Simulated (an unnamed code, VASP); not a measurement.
# One calculation of Au, two programs

```
Au
1.0
    -2.93843    3.34497    1.33206
     3.34497   -2.93843    1.33206
     1.92590    1.92590   -0.58747
Au
2
Direct
  0.00753 0.99247 0.00000
  0.74247 0.25753 0.50000
```

Alike in both runs: task single point; functional revPBE; k mesh 13 × 13 × 12; occupations fermi-dirac, width 0.1 eV; no spin polarisation.

```csv
,VASP,unnamed code
version,VASP 6.6.1,unnamed code
potentials or method,"VASP PAW PBE potentials, release 64 (Au)","plane waves (420 eV) with PAW, scalar-relativistic"
plane-wave cutoff (eV),500,420
valence electrons in the cell,22,38
```

The unnamed code gave:

- pressure (GPa): 21.5
- traceless stress, the component that is largest in VASP (GPa): -1.44

Q: Estimate VASP's values.

A: Pressure (GPa): 21.2; traceless stress, the component that is largest in VASP (GPa): -1.43.

VASP's potentials were made for PBE, not for revPBE. VASP's potentials hold 22 valence electrons a cell and the unnamed code's 38, so a difference there can come from the potentials and not from the codes.

Neither program's run includes spin-orbit coupling.

Time and hardware:

|  | VASP | unnamed code |
| --- | --- | --- |
| wall time | not given | 9.1 s |
| run on | 1 core | 2 threads |
| processor | virtual AMD Turin | Arm Neoverse V2 |
| launch command | `mpirun -np 1 vasp_std > vasp.out` | not recorded |

Each run was timed once on a shared host, so it is rough. A time includes anything else that the run computed. The unnamed code was a development build. These times show the scale of the cost.
